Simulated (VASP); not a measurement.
# AlNi2 (Cm) in VASP: single point with PBEsol

Aim: the single point of AlNi2 with PBEsol.

Everything below comes from runs of VASP 6.6.1. Logs are shortened: lines on timing, memory, paths and dates and some standing lists are left out, and cuts for length are marked.

**1. The cell of the first run**

Symmetry: Cm, No. 8, monoclinic system. Conventional cell: a = 6.885 Å, b = 3.975 Å, c = 4.906 Å, α = 90.00°, β = 90.00°, γ = 90.00°. Within 3.1 Å of Al (site symmetry m) lie 11 Ni at 2.37 to 2.75 Å and 3 Al at 2.97 Å. Within 3.0 Å of Al (site symmetry m) lie 11 Ni at 2.19 to 2.81 Å and 3 Al at 2.97 Å. Ni (site symmetry m) has 8 Ni at 2.06 to 2.98 Å and 5 Al at 2.19 to 2.81 Å within 3.0 Å. Ni (site symmetry m) has 5 Al at 2.37 to 2.48 Å and 8 Ni at 2.47 to 2.80 Å within 3.1 Å. Ni (site symmetry m) has 8 Ni at 2.06 to 2.71 Å and 6 Al at 2.75 Å within 2.8 Å. Ni (site symmetry m) has 8 Ni at 2.40 to 2.98 Å and 6 Al at 2.48 Å within 3.2 Å.

**2. Single point, PBEsol (atom 3 (Ni) moved by (-0.450, +0.000) A along y and z)**

INCAR

```
PREC = Accurate
ENCUT = 600
EDIFF = 1E-6
ISMEAR = 0
SIGMA = 0.15
LREAL = F
LASPH = T
NELM = 120
ALGO = Normal
ISIF = 2
LWAVE = F
LCHARG = F
GGA = PS
NBANDS = 32
GGA_COMPAT = F
```

KPOINTS

```
regular mesh
0
Gamma
  12 12 10
```

POSCAR

```
AlNi2
1.0
    3.9748989536      0.0000000000      0.0000000000
   -1.9874494768      3.4423634713      0.0000000000
    0.0000000000      0.0000000000      4.9060444288
Al Ni
2 4
Direct
    0.3333333333      0.6666666667      0.1925788628
    0.6666666667      0.3333333333      0.8074211372
    0.2679712640      0.5359425279      0.6875372664
    0.6666666667      0.3333333333      0.3124627336
    0.0000000000      0.0000000000      0.5000000000
    0.0000000000      0.0000000000      0.0000000000
```

Potentials or basis: VASP PAW PBE potentials, release 64 (Al, Ni).

Command:

```console
$ cat potpaw_PBE.64/Al/POTCAR potpaw_PBE.64/Ni/POTCAR > POTCAR
$ mpirun -np 1 vasp_std > vasp.out
```

OUTCAR:

```text
PREC = Accurate
   ENCUT = 600
   EDIFF = 1E-6
   ISMEAR = 0
   LREAL = F
   LASPH = T
   NELM = 120
   ISIF = 2
   GGA = PS

 ion  position               nearest neighbor table
   1  0.333  0.667  0.193-   4 2.37   4 2.37   4 2.37   3 2.47   6 2.48   6 2.48   6 2.48   3 2.52
                             5 2.75   5 2.75   5 2.75   2 2.97   2 2.97   2 2.97
   2  0.667  0.333  0.807-   3 2.19   3 2.19   4 2.43   4 2.48   6 2.48   6 2.48   6 2.48   5 2.75
                             5 2.75   5 2.75   3 2.81   1 2.97   1 2.97   1 2.97
   3  0.268  0.536  0.688-   5 2.06   2 2.19   2 2.19   6 2.40   1 2.47   1 2.52   5 2.71   5 2.71
                             4 2.80   4 2.80   2 2.81   6 2.98   6 2.98
   4  0.667  0.333  0.312-   1 2.37   1 2.37   1 2.37   2 2.43   5 2.47   5 2.47   5 2.47   2 2.48
                             6 2.76   6 2.76   6 2.76   3 2.80   3 2.80
   5  0.000  0.000  0.500-   3 2.06   6 2.45   6 2.45   4 2.47   4 2.47   4 2.47   3 2.71   3 2.71
                             1 2.75   2 2.75   1 2.75   2 2.75   2 2.75   1 2.75
   6  0.000  0.000  0.000-   3 2.40   5 2.45   5 2.45   1 2.48   2 2.48   2 2.48   1 2.48   2 2.48
                             1 2.48   4 2.76   4 2.76   4 2.76   3 2.98   3 2.98

  LATTYP: Found a hexagonal cell.
 ALAT       =     3.9748989536
 C/A-ratio  =     1.2342563889

  Lattice vectors:

 A1 = (   3.9748989536,   0.0000000000,   0.0000000000)
 A2 = (  -1.9874494768,   3.4423634713,   0.0000000000)
 A3 = (   0.0000000000,   0.0000000000,   4.9060444288)

Analysis of symmetry for initial positions (statically):
=====================================================================
 Subroutine PRICEL returns:
 Original cell was already a primitive cell.

 Routine SETGRP: Setting up the symmetry group for a
 hexagonal supercell.

 Subroutine GETGRP returns: Found  2 space group operations
 (whereof  2 operations were pure point group operations)
 out of a pool of 24 trial point group operations.

The static configuration has the point symmetry C_1h.

Analysis of symmetry for dynamics (positions and initial velocities):
=====================================================================
 Subroutine PRICEL returns:
 Original cell was already a primitive cell.

 Routine SETGRP: Setting up the symmetry group for a
 hexagonal supercell.

 Subroutine GETGRP returns: Found  2 space group operations
 (whereof  2 operations were pure point group operations)
 out of a pool of 24 trial point group operations.

The dynamic configuration has the point symmetry C_1h.

 Subroutine INISYM returns: Found  2 space group operations
 (whereof  2 operations are pure point group operations),
 and found     1 'primitive' translations

----------------------------------------------------------------------------------------

                                     Primitive cell

  volume of cell :      67.1296

  direct lattice vectors                    reciprocal lattice vectors
     3.974898954  0.000000000  0.000000000     0.251578722  0.145249043  0.000000000
    -1.987449477  3.442363471  0.000000000     0.000000000  0.290498086  0.000000000
     0.000000000  0.000000000  4.906044429     0.000000000  0.000000000  0.203830197

  length of vectors
     3.974898954  3.974898954  4.906044429     0.290498086  0.290498086  0.203830197

  position of ions in fractional coordinates (direct lattice)
     0.333333333  0.666666667  0.192578863
     0.666666667  0.333333333  0.807421137
     0.267971264  0.535942528  0.687537266
     0.666666667  0.333333333  0.312462734
     0.000000000  0.000000000  0.500000000
     0.000000000  0.000000000  0.000000000

  ion indices of the primitive-cell ions
   primitive index   ion index
                 1           1
                 2           2
                 3           3
                 4           4
                 5           5
                 6           6

----------------------------------------------------------------------------------------

 KPOINTS: regular mesh

Automatic generation of k-mesh.
 Grid dimensions read from file:
 generate k-points for:   12   12   10

 Generating k-lattice:

  Cartesian coordinates                     Fractional coordinates (reciprocal lattice)
     0.020964894  0.012104087  0.000000000     0.083333333  0.000000000  0.000000000
     0.000000000  0.024208174  0.000000000     0.000000000  0.083333333  0.000000000
     0.000000000  0.000000000  0.020383020     0.000000000  0.000000000  0.100000000

  Length of vectors
     0.024208174  0.024208174  0.020383020

  Shift w.r.t. Gamma in fractional coordinates (k-lattice)
     0.000000000  0.000000000  0.000000000

 Subroutine IBZKPT returns following result:
 ===========================================

 Found    398 irreducible k-points:

 Following reciprocal coordinates:
            Coordinates               Weight
  0.000000  0.000000  0.000000      1.000000
  0.083333  0.000000  0.000000      4.000000
  0.000000  0.083333  0.000000      2.000000
  0.166667  0.000000  0.000000      4.000000
  0.000000  0.166667  0.000000      2.000000
  0.250000  0.000000  0.000000      4.000000
[... 16 lines left out ...]
 -0.083333  0.416667  0.000000      4.000000
 -0.416667  0.333333  0.000000      4.000000
 [... further k-points ...]
   k-points           NKPTS =    398   k-points in BZ     NKDIM =    398   number of bands    NBANDS=     32
   number of dos      NEDOS =    301   number of ions     NIONS =      6
   total plane-waves  NPLWV =  40960
   dimension x,y,z NGX =    32 NGY =   32 NGZ =   40
   dimension x,y,z NGXF=    64 NGYF=   64 NGZF=   80
   ions per type =               2   4
   NGX,Y,Z   is equivalent  to a cutoff of  13.38, 13.38, 13.55 a.u.
   NGXF,Y,Z  is equivalent  to a cutoff of  26.77, 26.77, 27.11 a.u.
 SYSTEM =  unknown system
   PREC   = accura    normal or accurate (medium, high low for compatibility)
   ISTART =      0    job   : 0-new  1-cont  2-samecut
   ICHARG =      2    charge: 1-file 2-atom 10-const
   ISPIN  =      1    spin polarized calculation?
   LNONCOLLINEAR =      F non collinear calculations
   LSORBIT =      F    spin-orbit coupling
   LASPH  =      T    aspherical Exc in radial PAW
   ENCUT  =  600.0 eV  44.10 Ry    6.64 a.u.   7.94  7.94  9.80*2*pi/ulx,y,z
   NELM   =    120;   NELMIN=  2; NELMDL= -5     # of ELM steps
   EDIFF  = 0.1E-05   stopping-criterion for ELM
   LREAL  =      F    real-space projection
   EDIFFG = 0.1E-04   stopping-criterion for IOM
   NSW    =      0    number of steps for IOM
   IBRION =     -1    ionic relax: 0-MD 1-quasi-New 2-CG
   NFREE  =      0    steps in history (QN), initial steepest desc. (CG)
   ISIF   =      2    stress and relaxation
   ISYM   =      2    0-nonsym 1-usesym 2-fastsym
   POTIM  = 0.5000    time-step for ionic-motion
   TEBEG  =    0.0;   TEEND  =   0.0 temperature during run
   PSTRESS=    0.0 pullay stress
   NELECT =      46.0000    total number of electrons
   NUPDOWN=      -1.0000    fix difference up-down
   EMIN   =  10.00;   EMAX   =-10.00  energy-range for DOS
   EFERMI =   0.00;   METHOD = LEGACY
   ISMEAR =     0;   SIGMA  =   0.15  broadening in eV -4-tet -1-fermi 0-gaus
   EFERMI_NEDOS =   21; number of points for ismear=-14 and -15
   IALGO  =     38    algorithm
   IMIX   =      4    mixing-type and parameters
     AMIX     =   0.40;   BMIX     =  1.00
     AMIX_MAG =   1.60;   BMIX_MAG =  1.00
  volume/ion in A,a.u.               =      11.19        75.50
  Fermi-wavevector in a.u.,A,eV,Ry     =   1.443298  2.727438 28.342420  2.083109
  Thomas-Fermi vector in A             =   2.561721
   LORBIT       =      0    0 simple, 1 ext, 2 COOP (PROOUT), +10 PAW based schemes
   GGA     = PS    functional components
   LHFCALC =     F    Hartree Fock is set to
   AEXX    =    0.0000 exact exchange contribution
   IVDW    =     0    specifies the selected vdW correction
   LEPSILON=     F    determine dielectric tensor
   LRPA    =     F    only Hartree local field effects (RPA)
 non-spin polarized calculation
 Gauss-broadening in eV      SIGMA  =   0.15
  energy-cutoff  :      600.00
  volume of cell :       67.13
 maximum number of plane-waves:      2266
   NGX = 15   NGY = 15   NGZ = 19

 number of electron      46.0000015 magnetization

 Free energy of the ion-electron system (eV)
  ---------------------------------------------------
  ext. energy  EPLUGINS =         0.00000000
  ---------------------------------------------------
  free energy    TOTEN  =       -34.84310140 eV

  energy without entropy =      -34.80523625  energy(sigma->0) =      -34.82416882

 E-fermi :   9.9797     XC(G=0): -12.7169

 val. band max:        9.9768922100   @ k =   0.5000  -0.3333   0.2000
 cond. band min:       9.9810545916   @ k =  -0.2500  -0.1667   0.4000
 fundamental gap:      0.0041623815
 Fermi energy:         9.9796828765

 k-point     1 :       0.0000    0.0000    0.0000
  band No.  band energies     occupation
      1      -0.6458      2.00000
      2       4.6056      2.00000
      3       4.8343      2.00000
      4       5.8274      2.00000
      5       6.0197      2.00000
      6       6.3901      2.00000
[... 24 lines left out ...]
     31      16.9538      0.00000
     32      17.3821      0.00000

 k-point     2 :       0.0833    0.0000    0.0000
  band No.  band energies     occupation
      1      -0.5551      2.00000
      2       4.6119      2.00000
      3       4.8898      2.00000
      4       5.8519      2.00000
      5       6.0268      2.00000
      6       6.3836      2.00000
[... 24 lines left out ...]
     31      16.9357      0.00000
     32      17.4560      0.00000
[... 733 lines left out ...]
     31      17.8205      0.00000
     32      18.4880      0.00000

 k-point    24 :      -0.4167    0.3333    0.0000
  band No.  band energies     occupation
      1       1.1900      2.00000
      2       3.7670      2.00000
      3       4.9561      2.00000
      4       5.7211      2.00000
      5       6.0011      2.00000
      6       6.3060      2.00000
[... 24 lines left out ...]
     31      17.9531      0.00000
     32      18.6943      0.00000

 [... further k-points ...]
[... 5 lines left out ...]
  --------------------------------------------------------------------------------------
  -------------------------------------------------------------------------------------
  Total        3.2900368      5.0245596      1.7429066      0.0000000      1.1483074      0.0000000
  in kB       78.5230294    119.9207379     41.5978035      0.0000000     27.4065562      0.0000000
  external PRESSURE =      80.0138569 kB  Pullay stress =       0.0000000 kB

 VOLUME and BASIS-vectors are now :
 -----------------------------------------------------------------------------
  energy-cutoff  :      600.00
  volume of cell :       67.13
      direct lattice vectors                 reciprocal lattice vectors
     3.974898954  0.000000000  0.000000000     0.251578722  0.145249043  0.000000000
    -1.987449477  3.442363471  0.000000000     0.000000000  0.290498086  0.000000000
     0.000000000  0.000000000  4.906044429     0.000000000  0.000000000  0.203830197

 POSITION                                       TOTAL-FORCE (eV/Angst)
 -----------------------------------------------------------------------------------
     -0.00000      2.29491      0.94480        -0.000000      0.047753      0.033107
      1.98745      1.14745      3.96124         0.000000     -1.318429      0.568794
      0.00000      1.84491      3.37309        -0.000000      5.009263      0.157844
      1.98745      1.14745      1.53296        -0.000000     -0.002785     -0.115357
      0.00000      0.00000      2.45302         0.000000     -3.228798     -1.028126
      0.00000      0.00000      0.00000        -0.000000     -0.507005      0.383739
 -----------------------------------------------------------------------------------
    total drift:                                0.000000      0.000238     -0.000129

  FREE ENERGIE OF THE ION-ELECTRON SYSTEM (eV)
  ---------------------------------------------------
  free  energy   TOTEN  =       -34.8431013974 eV

  energy  without entropy=      -34.8052362491  energy(sigma->0) =      -34.82416882
```

Wall time 33 min (1 thread of Intel Xeon 8259CL, shared host); peak memory 0.83 GiB.

What came out:

- Free energy: -34.8431 eV
- Pressure: 8.0 GPa
- Largest force: 5.012 eV/Å
- Band gap on the k mesh: zero (bands 23 and 24 overlap by 4.08 eV)

Forces on the atoms (eV/Å):
```
Al   0.000  0.048  0.033
Al   0.000 -1.318  0.569
Ni   0.000  5.009  0.158
Ni   0.000 -0.003 -0.115
Ni   0.000 -3.229 -1.028
Ni   0.000 -0.507  0.384
```

Levels at points of the mesh, in eV from the Fermi level:
```tsv
k point	band 21	band 22	band 23	band 24	band 25	band 26
(0.00, 0.00, 0.00)	-0.62	-0.41	0.66	2.50	3.05	3.79
(0.50, 0.00, 0.00)	-0.73	-0.57	-0.48	-0.33	1.13	1.75
(0.00, 0.50, 0.00)	-0.73	-0.65	-0.57	-0.17	0.45	2.13
(0.00, 0.00, 0.50)	-0.76	-0.67	3.74	3.94	4.11	4.21
(0.50, 0.00, 0.50)	-0.94	-0.65	-0.42	-0.34	1.48	1.94
(0.00, 0.50, 0.50)	-0.76	-0.56	-0.23	-0.18	1.60	1.83
```

Caveat: the cell differs from its parent crystal (atom 3 (Ni) moved by (-0.450, +0.000) A along y and z); the stress differs along the axes, from 4 to 12 GPa; the PAW data sets were made with another functional, which shifts forces and pressure a little. Spin polarisation is off, so any magnetic state and its effect on volume and gap are missing.
